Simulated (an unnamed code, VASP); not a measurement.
**One calculation of Al16Cu, two programs**

The input INCAR:

```
SYSTEM = Al16Cu
ALGO = Normal ; DIPOL = 0.5 0.5 0.302
EDIFF = 1E-7 ; ENCUT = 520
GGA = PE ; IDIPOL = 3
ISIF = 2 ; ISMEAR = 0
IVDW = 12 ; LASPH = .True.
LCHARG = .False. ; LDIPOL = .True.
LREAL = Auto ; LWAVE = .False.
NBANDS = 44 ; NELM = 100
PREC = Accurate ; SIGMA = 0.1
```

Contents of KPOINTS:

```
k-points
0
Gamma
  5 4 1
  0 0 0
```

The input POSCAR:

```
Al16Cu
1.0
    5.6314608543      0.0000000000      0.0000000000
    0.0000000000      7.9640883162      0.0000000000
    0.0000000000      0.0000000000     21.3288851192
Al Cu
16 1
Direct
    0.2500000000      0.2500000000      0.1875391038
    0.2500000000      0.7500000000      0.1875391038
    0.7500000000      0.2500000000      0.1875391038
    0.7500000000      0.7500000000      0.1875391038
    0.0000000000      0.0000000000      0.2535465489
    0.0000000000      0.5000000000      0.2535465489
    0.5000000000      0.0000000000      0.2535465489
    0.5000000000      0.5000000000      0.2535465489
    0.2500000000      0.2500000000      0.3225569796
    0.2500000000      0.7500000000      0.3225569796
    0.7500000000      0.2500000000      0.3225569796
    0.7500000000      0.7500000000      0.3225569796
    0.0000000000      0.0000000000      0.3858094351
    0.0000000000      0.5000000000      0.3858094351
    0.5000000000      0.0000000000      0.3858094351
    0.5000000000      0.5000000000      0.3858094351
    0.2500000000      0.1250000000      0.5311522405
```

Input for the unnamed code:

```yaml
crystal:
  lattice:
    - [5.6314608543, 0.0, 0.0]
    - [0.0, 7.9640883162, 0.0]
    - [0.0, 0.0, 21.3288851192]
  atoms:
    - { symbol: Al, position: [0.25, 0.25, 0.1875391038] }
    - { symbol: Al, position: [0.25, 0.75, 0.1875391038] }
    - { symbol: Al, position: [0.75, 0.25, 0.1875391038] }
    - { symbol: Al, position: [0.75, 0.75, 0.1875391038] }
    - { symbol: Al, position: [0.0, 0.0, 0.2535465489] }
    - { symbol: Al, position: [0.0, 0.5, 0.2535465489] }
    - { symbol: Al, position: [0.5, 0.0, 0.2535465489] }
    - { symbol: Al, position: [0.5, 0.5, 0.2535465489] }
    - { symbol: Al, position: [0.25, 0.25, 0.3225569796] }
    - { symbol: Al, position: [0.25, 0.75, 0.3225569796] }
    - { symbol: Al, position: [0.75, 0.25, 0.3225569796] }
    - { symbol: Al, position: [0.75, 0.75, 0.3225569796] }
    - { symbol: Al, position: [0.0, 0.0, 0.3858094351] }
    - { symbol: Al, position: [0.0, 0.5, 0.3858094351] }
    - { symbol: Al, position: [0.5, 0.0, 0.3858094351] }
    - { symbol: Al, position: [0.5, 0.5, 0.3858094351] }
    - { symbol: Cu, position: [0.25, 0.125, 0.5311522405] }
basis:
  ecutwfc: 420
kpoints:
  mp_grid: { grid: [5, 4, 1] }
hamiltonian:
  xc: pbe
  pseudopotentials: { kind: paw, paw: { folder: soft_1 } }
  dispersion: d3bj
scf:
  occupations: { method: gaussian, width: 0.1 }
output:
  forces: true
  eigenvalues: true
efield:
  axis: 3
  dipole_correction: true
  ramp_width: 0.04
```

Alike in both runs: task single point; functional PBE; dispersion D3(BJ); k mesh 5 × 4 × 1; occupations gaussian, width 0.1 eV; no spin polarisation.

|  | VASP | unnamed code |
| --- | --- | --- |
| version | VASP 6.6.1 | unnamed code |
| potentials or method | VASP PAW PBE potentials, release 64 (Al, Cu) | scalar-relativistic, plane waves, PAW |
| plane-wave cutoff (eV) | 520 | 420 |
| valence electrons in the cell | 59 | 67 |

VASP gave:

| Property | Result |
| --- | --- |
| gap on the k mesh at the Fermi level (eV) | none |
| rms of the force components (eV/Å) | 0.186 |

Task: Estimate the unnamed code's values.

Result: gap on the k mesh at the Fermi level (eV): none; rms of the force components (eV/Å): 0.187.

Atom by atom the forces differ by 0.001 eV/Å (rms over components). A gap of «none» marks a metal or a gap that the smearing closes. VASP's potentials hold 59 valence electrons a cell and the unnamed code's 67, so a difference there can come from the potentials and not from the codes.

How long it took:

|  | unnamed code | VASP |
| --- | --- | --- |
| wall time | 47 s | not given |
| run on | 1 thread | 1 core |
| processor | Arm Neoverse V2 | Intel Xeon 6975P-C (Granite Rapids) |
| launch command | `dft run input.yaml --threads 1 --pin off --max-ram 3072MiB --backend cpu --events-out ev --progress --plain --runs-dir out` | `mpirun -np 1 vasp_std > vasp.out` |

Each run was timed once on a shared host, so it is rough. A time includes anything else that the run computed. The unnamed code was a development build. These times show the scale of the cost.
